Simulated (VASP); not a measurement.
GaBAs2, 4 atoms in the cell. The structure is trigonal, space group R3m (No. 160). The conventional cell has a = 3.695 Å, b = 3.695 Å, c = 18.390 Å, α = 90.00°, β = 90.00°, γ = 120.00°. B (site symmetry 3m) has 4 As at 2.07 to 2.23 Å within 2.7 Å. Within 3.1 Å of Ga (site symmetry 3m) lie 4 As at 2.35 to 2.44 Å. Within 2.9 Å of As (site symmetry 3m) lie 3 B at 2.23 Å and 1 Ga at 2.44 Å. Within 2.7 Å of As (site symmetry 3m) lie 1 B at 2.07 Å and 3 Ga at 2.35 Å. 

- Program: VASP 6.6.1
- Task: G0W0 quasiparticle levels
- Functional: r2SCAN
- Potentials or basis: VASP PAW PBE potentials, release 64 (B_GW, Ga_d_GW, As_GW)
- Cutoff: 500 eV
- k mesh: 4 × 4 × 4
- Occupations: gaussian, width 0.01 eV
- Spin: no spin polarisation
- Dipole correction: no
- GW scheme: G0W0
- GW iterations: 1
- Cutoff of the response function: 60
- Frequency points: 48
- Empty bands: 96
- Further INCAR settings: ALGO = EVGW0; EDIFF = 1e-08; NBANDS = 109

Potentials or basis: VASP PAW PBE potentials, release 64 (B_GW, Ga_d_GW, As_GW).

Command:

```bash
$ cat potpaw_PBE.64/B_GW/POTCAR potpaw_PBE.64/Ga_d_GW/POTCAR potpaw_PBE.64/As_GW/POTCAR > POTCAR
$ cp INCAR.step1 INCAR
$ mpirun -np 1 vasp_std > vasp.out
$ cp INCAR.step2 INCAR
$ mpirun -np 1 vasp_std > vasp.out
$ cp INCAR.step3 INCAR
$ mpirun -np 1 vasp_std > vasp.out
```

Hardware: 1 thread of AMD EPYC 9R45 (Zen 5), on a shared host.

Question: How long does it take, and how much memory?

Answer: It took 43 min on 1 thread of AMD EPYC 9R45 (Zen 5) (shared host), peak memory 1.1 GiB. Counts: k points 13.
